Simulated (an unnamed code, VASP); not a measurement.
Na3H2: VASP beside the unnamed code

INCAR

```
PREC = Accurate ; ENCUT = 500
EDIFF = 1E-7 ; ISMEAR = 0
SIGMA = 0.1 ; LREAL = False
LASPH = True ; NELM = 120
ALGO = Normal ; ISIF = 3
LWAVE = False ; LCHARG = False
GGA = PE ; IBRION = 2
NSW = 90 ; EDIFFG = -0.04
GGA_COMPAT = False ; NELMIN = 4
```

Contents of KPOINTS:

```
regular mesh
0
Gamma
  6 6 4
```

File POSCAR:

```
Na3H2
1.0
    3.7775634686      0.0000000000      0.0000000000
   -1.8887817343      3.2714659282      0.0000000000
    0.0000000000      0.0000000000      5.8772751428
Na H
3 2
Direct
    0.0000000000      0.0000000000      0.0000000000
    0.3333333333      0.6666666667      0.6450000000
    0.6666666667      0.3333333333      0.3550000000
    0.3333333333      0.6666666667      0.2450000000
    0.6666666667      0.3333333333      0.7550000000
```

Input for the unnamed code:

```yaml
crystal:
  lattice:
    - [3.7775634686, 0.0, 0.0]
    - [-1.8887817343, 3.2714659282, 0.0]
    - [0.0, 0.0, 5.8772751428]
  atoms:
    - { symbol: Na, position: [0.0, 0.0, 0.0] }
    - { symbol: Na, position: [0.3333333333, 0.6666666667, 0.645] }
    - { symbol: Na, position: [0.6666666667, 0.3333333333, 0.355] }
    - { symbol: H, position: [0.3333333333, 0.6666666667, 0.245] }
    - { symbol: H, position: [0.6666666667, 0.3333333333, 0.755] }
basis:
  ecutwfc: 420
kpoints:
  mp_grid: { grid: [6, 6, 4] }
hamiltonian:
  xc: pbe
scf:
  occupations: { method: gaussian, width: 0.1 }
  lower_state_search: "off"
output:
  forces: true
  stress: true
  eigenvalues: true
relax:
  adjacent_minimum: "off"
  f_tol: 0.04
  max_steps: 70
  cell: { stress_tol: 0.4 }
```

Alike in both runs: task relaxation of cell and atoms; functional PBE; k mesh 6 × 6 × 4; occupations gaussian, width 0.1 eV; no spin polarisation.

|  | VASP | unnamed code |
| --- | --- | --- |
| version | VASP 6.6.1 | unnamed code |
| potentials or method | VASP PAW PBE potentials, release 64 (Na_pv, H), cutoff 500 eV | scalar-relativistic, plane waves, PAW |
| valence electrons in the cell | 23 | 29 |

|  | VASP | unnamed code | unnamed code less VASP |
| --- | --- | --- | --- |
| gap on the k mesh at the Fermi level, each at its own relaxed structure (eV) | none | none | - |
| relaxed volume (Å³/atom) | 17.54 | 18.20 | +0.661 |
| relaxed cell length with the largest relative difference (Å) | 8.594 | 8.871 | +0.2773 |

A gap of «none» marks a metal or a gap that the smearing closes. VASP's potentials hold 23 valence electrons a cell and the unnamed code's 29, so a difference there can come from the potentials and not from the codes.

Noted on VASP's run: the volume moved by over 15 %.

How long it took:

- unnamed code: 70 s of wall time on 1 thread of an Arm Neoverse N1, started by `dft run input.yaml --threads 1 --pin off --max-ram 2560MiB --backend cpu --events-out ev --progress --plain --runs-dir out`.

Each run was timed once on a shared host, so it is rough. The unnamed code's time covers its whole relaxation, of 21 steps. The unnamed code was a development build. These times show the scale of the cost.
